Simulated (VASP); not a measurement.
# SnSe2 in VASP: single point with revPBE+D3(BJ)

Aim: the single point of SnSe2 with revPBE+D3(BJ).

Everything below comes from runs of VASP 6.6.1. Logs are shortened: lines on timing, memory, paths and dates and some standing lists are left out, and cuts for length are marked.

### Step 1. The cell of the first run

The cell holds a slab with vacuum, 3 atoms: a = 3.777 Å, b = 3.777 Å, c = 24.540 Å, α = 90.00°, β = 90.00°, γ = 120.00°.

### Step 2. Single point, revPBE+D3(BJ)

Input file INCAR:

```
SYSTEM = SnSe2
PREC     = Accurate       ! precision mode
ENCUT    = 400            ! plane-wave cutoff, eV
EDIFF    = 1E-6           ! SCF threshold, eV
ISMEAR   = 0              ! smearing method
SIGMA    = 0.04           ! smearing width, eV
LREAL    = .FALSE.        ! projectors in reciprocal space
LASPH    = .TRUE.         ! aspherical terms in the spheres
NELM     = 120            ! most SCF steps
ALGO     = Normal         ! electronic algorithm
ISIF     = 2              ! what is computed and relaxed
LWAVE    = .FALSE.        ! write WAVECAR
LCHARG   = .FALSE.        ! write CHGCAR
LDIPOL   = .TRUE.       
IDIPOL   = 3            
DIPOL    = 0.5 0.5 0.377
GGA      = RE             ! functional
IVDW     = 12             ! dispersion correction
NBANDS   = 20             ! bands
GGA_COMPAT= .FALSE.      
NELMDL   = -8
```

Input file KPOINTS:

```
Automatic mesh
0
G
  12 12 1
  0 0 0
```

Input file POSCAR:

```
SnSe2
1.0
    3.7767763056      0.0000000000      0.0000000000
   -1.8883881528      3.2707842251      0.0000000000
    0.0000000000      0.0000000000     24.5400000000
Se Sn
2 1
Direct
    0.3333333333      0.6666666667      0.3110445271
    0.6666666667      0.3333333333      0.4425976045
    0.0000000000      0.0000000000      0.3768404163
```

Potentials or basis: VASP PAW PBE potentials, release 64 (Se, Sn_d).

Launch:

```
$ cat potpaw_PBE.64/Se/POTCAR potpaw_PBE.64/Sn_d/POTCAR > POTCAR
$ mpirun -np 1 vasp_std > vasp.out
```

OUTCAR:

```text
SYSTEM = SnSe2
   PREC = Accurate
   ENCUT = 400
   EDIFF = 1E-6
   ISMEAR = 0
   LREAL = .FALSE.
   LASPH = .TRUE.
   NELM = 120
   ISIF = 2
   GGA = RE
   IVDW = 12
   NELMDL = -8
 IVDW          = 12

 ion  position               nearest neighbor table
   1  0.333  0.667  0.311-   3 2.71   3 2.71   3 2.71
   2  0.667  0.333  0.443-   3 2.71   3 2.71   3 2.71
   3  0.000  0.000  0.377-   2 2.71   2 2.71   2 2.71   1 2.71   1 2.71   1 2.71

  LATTYP: Found a hexagonal cell.
 ALAT       =     3.7767763056
 C/A-ratio  =     6.4976048392

  Lattice vectors:

 A1 = (   3.7767763056,   0.0000000000,   0.0000000000)
 A2 = (  -1.8883881528,   3.2707842251,   0.0000000000)
 A3 = (   0.0000000000,   0.0000000000,  24.5400000000)

Analysis of symmetry for initial positions (statically):
=====================================================================
 Subroutine PRICEL returns:
 Original cell was already a primitive cell.

 Routine SETGRP: Setting up the symmetry group for a
 hexagonal supercell.

 Subroutine GETGRP returns: Found  6 space group operations
 (whereof  6 operations were pure point group operations)
 out of a pool of 24 trial point group operations.

The static configuration has the point symmetry C_3v.

Analysis of symmetry for dynamics (positions and initial velocities):
=====================================================================
 Subroutine PRICEL returns:
 Original cell was already a primitive cell.

 Routine SETGRP: Setting up the symmetry group for a
 hexagonal supercell.

 Subroutine GETGRP returns: Found  6 space group operations
 (whereof  6 operations were pure point group operations)
 out of a pool of 24 trial point group operations.

The dynamic configuration has the point symmetry C_3v.

 Subroutine INISYM returns: Found  6 space group operations
 (whereof  6 operations are pure point group operations),
 and found     1 'primitive' translations

----------------------------------------------------------------------------------------

                                     Primitive cell

  volume of cell :     303.1431

  direct lattice vectors                    reciprocal lattice vectors
     3.776776306  0.000000000  0.000000000     0.264776073  0.152868537  0.000000000
    -1.888388153  3.270784225  0.000000000     0.000000000  0.305737074  0.000000000
     0.000000000  0.000000000 24.540000000     0.000000000  0.000000000  0.040749796

  length of vectors
     3.776776306  3.776776306 24.540000000     0.305737074  0.305737074  0.040749796

  position of ions in fractional coordinates (direct lattice)
     0.333333333  0.666666667  0.311044527
     0.666666667  0.333333333  0.442597605
     0.000000000  0.000000000  0.376840416

  ion indices of the primitive-cell ions
   primitive index   ion index
                 1           1
                 2           2
                 3           3

----------------------------------------------------------------------------------------

 KPOINTS: Automatic mesh

Automatic generation of k-mesh.
 Grid dimensions read from file:
 generate k-points for:   12   12    1

 Generating k-lattice:

  Cartesian coordinates                     Fractional coordinates (reciprocal lattice)
     0.022064673  0.012739045  0.000000000     0.083333333  0.000000000  0.000000000
     0.000000000  0.025478090  0.000000000     0.000000000  0.083333333  0.000000000
     0.000000000  0.000000000  0.040749796     0.000000000  0.000000000  1.000000000

  Length of vectors
     0.025478090  0.025478090  0.040749796

  Shift w.r.t. Gamma in fractional coordinates (k-lattice)
     0.000000000  0.000000000  0.000000000

 Subroutine IBZKPT returns following result:
 ===========================================

 Found     19 irreducible k-points:

 Following reciprocal coordinates:
            Coordinates               Weight
  0.000000  0.000000  0.000000      1.000000
  0.083333  0.000000  0.000000      6.000000
  0.166667  0.000000  0.000000      6.000000
  0.250000  0.000000  0.000000      6.000000
  0.333333  0.000000  0.000000      6.000000
  0.416667  0.000000  0.000000      6.000000
[... 11 lines left out ...]
  0.333333  0.250000  0.000000     12.000000
  0.333333  0.333333  0.000000      2.000000
   k-points           NKPTS =     19   k-points in BZ     NKDIM =     19   number of bands    NBANDS=     20
   number of dos      NEDOS =    301   number of ions     NIONS =      3
   total plane-waves  NPLWV = 125440
   dimension x,y,z NGX =    28 NGY =   28 NGZ =  160
   dimension x,y,z NGXF=    56 NGYF=   56 NGZF=  320
   ions per type =               2   1
   NGX,Y,Z   is equivalent  to a cutoff of  12.33, 12.33, 10.84 a.u.
   NGXF,Y,Z  is equivalent  to a cutoff of  24.65, 24.65, 21.68 a.u.
 SYSTEM =  SnSe2
   PREC   = accura    normal or accurate (medium, high low for compatibility)
   ISTART =      0    job   : 0-new  1-cont  2-samecut
   ICHARG =      2    charge: 1-file 2-atom 10-const
   ISPIN  =      1    spin polarized calculation?
   LNONCOLLINEAR =      F non collinear calculations
   LSORBIT =      F    spin-orbit coupling
   LASPH  =      T    aspherical Exc in radial PAW
   ENCUT  =  400.0 eV  29.40 Ry    5.42 a.u.   6.16  6.16 40.02*2*pi/ulx,y,z
   NELM   =    120;   NELMIN=  2; NELMDL= -8     # of ELM steps
   EDIFF  = 0.1E-05   stopping-criterion for ELM
   LREAL  =      F    real-space projection
[... 7 lines left out ...]
   TEBEG  =    0.0;   TEEND  =   0.0 temperature during run
   PSTRESS=    0.0 pullay stress
   NELECT =      26.0000    total number of electrons
   NUPDOWN=      -1.0000    fix difference up-down
   EMIN   =  10.00;   EMAX   =-10.00  energy-range for DOS
   EFERMI =   0.00;   METHOD = LEGACY
   ISMEAR =     0;   SIGMA  =   0.04  broadening in eV -4-tet -1-fermi 0-gaus
   EFERMI_NEDOS =   21; number of points for ismear=-14 and -15
   IALGO  =     38    algorithm
   IMIX   =      4    mixing-type and parameters
     AMIX     =   0.40;   BMIX     =  1.00
     AMIX_MAG =   1.60;   BMIX_MAG =  1.00
  volume/ion in A,a.u.               =     101.05       681.90
  Fermi-wavevector in a.u.,A,eV,Ry     =   0.721966  1.364318  7.091830  0.521235
  Thomas-Fermi vector in A             =   1.811808
   LORBIT       =      0    0 simple, 1 ext, 2 COOP (PROOUT), +10 PAW based schemes
   GGA     = RE    functional components
   LHFCALC =     F    Hartree Fock is set to
   AEXX    =    0.0000 exact exchange contribution
   IVDW    =    12    specifies the selected vdW correction
   LEPSILON=     F    determine dielectric tensor
   LRPA    =     F    only Hartree local field effects (RPA)
 non-spin polarized calculation
 Gauss-broadening in eV      SIGMA  =   0.04
  energy-cutoff  :      400.00
  volume of cell :      303.14
 maximum number of plane-waves:      5556
 NGX is ok and might be reduce to    28
   NGX = 13   NGY = 13   NGZ = 81

 number of electron      25.9999985 magnetization

 dipolmoment           0.000000      0.000000     -0.000139 electrons x Angstroem

 Free energy of the ion-electron system (eV)
  ---------------------------------------------------
  ext. energy  EPLUGINS =         0.00000000
  ---------------------------------------------------
  free energy    TOTEN  =       -11.01166864 eV

  energy without entropy =      -11.01166864  energy(sigma->0) =      -11.01166864

 E-fermi :  -3.0429     XC(G=0):  -2.8363

 val. band max:       -3.2220134218   @ k =   0.0833   0.0000   0.0000
 cond. band min:      -2.4498729011   @ k =   0.5000   0.0000   0.0000
 fundamental gap:      0.7721405207
 Fermi energy:        -3.0428760799

 k-point     1 :       0.0000    0.0000    0.0000
  band No.  band energies     occupation
      1     -24.4986      2.00000
      2     -24.4986      2.00000
      3     -24.4537      2.00000
      4     -24.4433      2.00000
      5     -24.4433      2.00000
      6     -16.8961      2.00000
[... 12 lines left out ...]
     19       2.1588      0.00000
     20       2.7386      0.00000

 k-point     2 :       0.0833    0.0000    0.0000
  band No.  band energies     occupation
      1     -24.5011      2.00000
      2     -24.4954      2.00000
      3     -24.4517      2.00000
      4     -24.4457      2.00000
      5     -24.4434      2.00000
      6     -16.8267      2.00000
[... 12 lines left out ...]
     19       2.3303      0.00000
     20       2.8653      0.00000

 k-point     3 :       0.1667    0.0000    0.0000
  band No.  band energies     occupation
      1     -24.5088      2.00000
      2     -24.4871      2.00000
      3     -24.4524      2.00000
      4     -24.4450      2.00000
      5     -24.4434      2.00000
      6     -16.6235      2.00000
[... 12 lines left out ...]
     19       2.7331      0.00000
     20       3.1992      0.00000

 k-point     4 :       0.2500    0.0000    0.0000
  band No.  band energies     occupation
      1     -24.5208      2.00000
      2     -24.4774      2.00000
      3     -24.4597      2.00000
      4     -24.4415      2.00000
      5     -24.4361      2.00000
      6     -16.3039      2.00000
[... 12 lines left out ...]
     19       3.2652      0.00000
     20       3.4883      0.00000

 k-point     5 :       0.3333    0.0000    0.0000
  band No.  band energies     occupation
      1     -24.5340      2.00000
      2     -24.4709      2.00000
      3     -24.4662      2.00000
      4     -24.4365      2.00000
      5     -24.4269      2.00000
      6     -15.9071      2.00000
[... 12 lines left out ...]
     19       3.5290      0.00000
     20       3.8985      0.00000
[... 238 lines left out ...]
      6     -15.1850      2.00000
[... 12 lines left out ...]
     19       5.4436      0.00000
     20       5.4958      0.00000

 k-point    17 :       0.2500    0.2500    0.0000
  band No.  band energies     occupation
      1     -24.5252      2.00000
      2     -24.4872      2.00000
      3     -24.4592      2.00000
      4     -24.4431      2.00000
      5     -24.4193      2.00000
      6     -15.3969      2.00000
[... 12 lines left out ...]
     19       4.3399      0.00000
     20       4.6652      0.00000

 k-point    18 :       0.3333    0.2500    0.0000
  band No.  band energies     occupation
      1     -24.5222      2.00000
      2     -24.4933      2.00000
      3     -24.4571      2.00000
      4     -24.4418      2.00000
      5     -24.4195      2.00000
      6     -15.1110      2.00000
[... 12 lines left out ...]
     19       5.2366      0.00000
     20       5.3985      0.00000

 k-point    19 :       0.3333    0.3333    0.0000
  band No.  band energies     occupation
      1     -24.5082      2.00000
      2     -24.5081      2.00000
      3     -24.4487      2.00000
      4     -24.4487      2.00000
      5     -24.4202      2.00000
      6     -14.9256      2.00000
[... 12 lines left out ...]
     19       5.6064      0.00000
     20       5.6081      0.00000

------------------------ aborting loop because EDIFF is reached ----------------------------------------

 vacuum level on the upper side and lower side of the slab       (xc-potential included)        -0.007        -0.004

 Edisp (eV)   -1.53281

 E8    (eV) :    -1.1109

  FORCE on cell =-STRESS in cart. coord.  units (eV):
  Direction    XX          YY          ZZ          XY          YZ          ZX
  --------------------------------------------------------------------------------------
  -------------------------------------------------------------------------------------
  Total       0.63866     0.63866     0.09842    -0.00000     0.00000     0.00000
  in kB       3.37543     3.37543     0.52015    -0.00000     0.00000     0.00000
  external pressure =        2.42 kB  Pullay stress =        0.00 kB

 VOLUME and BASIS-vectors are now :
 -----------------------------------------------------------------------------
  energy-cutoff  :      400.00
  volume of cell :      303.14
      direct lattice vectors                 reciprocal lattice vectors
     3.776776306  0.000000000  0.000000000     0.264776073  0.152868537  0.000000000
    -1.888388153  3.270784225  0.000000000     0.000000000  0.305737074  0.000000000
     0.000000000  0.000000000 24.540000000     0.000000000  0.000000000  0.040749796

 POSITION                                       TOTAL-FORCE (eV/Angst)
 -----------------------------------------------------------------------------------
     -0.00000      2.18052      7.63303        -0.000000      0.000000     -0.036830
      1.88839      1.09026     10.86135        -0.000000      0.000000      0.044308
      0.00000      0.00000      9.24766         0.000000     -0.000000     -0.007478
 -----------------------------------------------------------------------------------
    total drift:                                0.000000      0.000000      0.001075

  FREE ENERGIE OF THE ION-ELECTRON SYSTEM (eV)
  ---------------------------------------------------
  free  energy   TOTEN  =       -12.5444764688 eV

  energy  without entropy=      -12.5444764688  energy(sigma->0) =      -12.54447647

 vacuum level on the upper side and lower side of the slab         2.507         2.521
```

It took 2.9 min on 1 thread of Intel Xeon (Emerald Rapids), shared host; peak memory 0.35 GiB.

What came out:

```
Free energy                : -12.5445 eV
Largest force              : 0.044 eV/Å
Band gap on the k mesh     : 0.77 eV (least direct gap 1.16 eV)
Dispersion energy per atom : -0.511 eV
```

Forces in eV/Å, atoms in the order of the input:
```
Se   0.000  0.000 -0.037
Se   0.000  0.000  0.044
Sn   0.000  0.000 -0.007
```

Levels at points of the mesh, in eV from the valence-band top:
```tsv
k point	band 10	band 11	band 12	band 13	band 14	band 15	band 16	band 17
(0.00, 0.00, 0.00)	-0.44	-0.44	-0.06	-0.06	1.75	3.28	4.72	4.72
(0.50, 0.00, 0.00)	-2.50	-2.22	-0.90	-0.39	0.77	4.10	5.22	5.51
```

Caveat: semilocal functionals underestimate gaps, and a narrow one can read as zero; the PAW data sets were made with another functional, which shifts forces and pressure a little; spin-orbit coupling is left out, which moves the levels of the heavy elements.
